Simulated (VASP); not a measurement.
A run of VASP 6.6.1:

File INCAR:

```
PREC = Accurate ; ENCUT = 520
EDIFF = 1E-7 ; ISMEAR = 0
SIGMA = 0.15 ; LREAL = False
LASPH = True ; NELM = 60
ALGO = Fast ; ISIF = 2
LWAVE = False ; LCHARG = False
GGA = PS ; NBANDS = 8
```

KPOINTS

```
regular mesh
0
Gamma
  22 22 22
```

File POSCAR:

```
Li
1.0
   -1.6601922936      1.7511617343      1.7511617343
    1.7511617343     -1.6601922936      1.7511617343
    1.7511617343      1.7511617343     -1.6601922936
Li
1
Direct
    0.0000000000      0.0000000000      0.0000000000
```

Potentials or basis: VASP PAW PBE potentials, release 64 (Li_sv).

Command:

```console
$ cat potpaw_PBE.64/Li_sv/POTCAR > POTCAR
$ mpirun -np 1 vasp_std > vasp.out
```

Hardware: 1 thread of Intel(R) Xeon(R) Platinum 8375C CPU @ 2.90GHz (Ice Lake), with other jobs on the host.

Q: How long does it take, and how much memory?

A: Run time: 88 s on 1 thread of Intel(R) Xeon(R) Platinum 8375C CPU @ 2.90GHz (Ice Lake), with other jobs on the host, peak memory 0.25 GiB. Counts: scf iterations 15, k points 1024.
